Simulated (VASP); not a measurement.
SiNi, 4 atoms in the cell. It takes space group Pmmn (No. 59, orthorhombic). The conventional cell has a = 3.000 Å, b = 3.345 Å, c = 4.769 Å, α = 90.00°, β = 90.00°, γ = 90.00°. Ni (site symmetry mm2) has 6 Si at 2.38 to 2.41 Å and 6 Ni at 2.70 to 3.00 Å within 3.1 Å. Si (site symmetry mm2) has 6 Ni at 2.38 to 2.41 Å and 6 Si at 2.70 to 3.00 Å within 3.1 Å. 

```yaml
Program: VASP 6.6.1
Task: single point
Functional: RPBE
Potentials_or_basis: VASP PAW PBE potentials, release 64 (Ni, Si)
Cutoff: 520 eV
k_mesh: 9 × 8 × 6
Occupations: fermi-dirac, width 0.05 eV
Spin: collinear spin, ferromagnetic start
Starting_moments: "[1.0, 1.0, 0.0, 0.0] μB"
Dipole_correction: no
Further_INCAR_settings: ALGO = Normal; EDIFF = 1e-06; NBANDS = 26
```

Potentials or basis: VASP PAW PBE potentials, release 64 (Ni, Si).

Command:

```bash
$ cat potpaw_PBE.64/Ni/POTCAR potpaw_PBE.64/Si/POTCAR > POTCAR
$ mpirun -np 1 vasp_std > vasp.out
```

Hardware: 1 thread of Intel(R) Xeon(R) 6975P-C (Granite Rapids) (shared host).

Estimate the wall time of this run.

Wall time 3.4 min on 1 thread of Intel(R) Xeon(R) 6975P-C (Granite Rapids), with other jobs on the host, peak memory 0.3 GiB. Counts: scf iterations 16, k points 100.
